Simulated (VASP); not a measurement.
Input of a VASP 6.6.1 run:

File INCAR:

```
  PREC = Accurate
  ENCUT = 520
  EDIFF = 1E-6
  ISMEAR = -1
  SIGMA = 0.1
  LREAL = False
  LASPH = True
  NELM = 100
  ALGO = Normal
  ISIF = 2
  LWAVE = False
  LCHARG = True
  GGA = PE
  LELF = True
  LVHAR = True
  NBANDS = 24
```

The input KPOINTS:

```
Automatic mesh
0
Gamma
  15 15 4
```

The input POSCAR:

```
Os
1.0
    2.7056212430      0.0000000000      0.0000000000
   -1.3528106215      2.3431367294      0.0000000000
    0.0000000000      0.0000000000      8.6851900952
Os
4
Direct
    1.0000000000      1.0000000000      0.0000000000
    1.0000000000      0.0000000000      0.5000000000
    0.3333333333      0.6666666667      0.2500000000
    0.6666666667      0.3333333333      0.7500000000
```

Potentials or basis: VASP PAW PBE potentials, release 64 (Os).

The run is started by

```sh
$ cat potpaw_PBE.64/Os/POTCAR > POTCAR
$ mpirun -np 1 vasp_std > vasp.out
```

Task: Predict the band gap on the k mesh.

Result: Zero (bands 16 and 17 overlap by 3.69 eV).

Task: What does it give for the pressure?

Result: 17.6 GPa.

Stress tensor (GPa, compression positive):
```
16.83  0.00  0.00
 0.00 16.83  0.00
 0.00  0.00 19.27
```

Caveat: the cell stands under pressure; spin-orbit coupling is left out, which moves the levels of the heavy elements.

Timing: the PBE single point behind this (4 atoms in its input) took 1.8 min on one MPI rank of AMD EPYC 7R43 (Zen 3). The host was shared with other jobs.
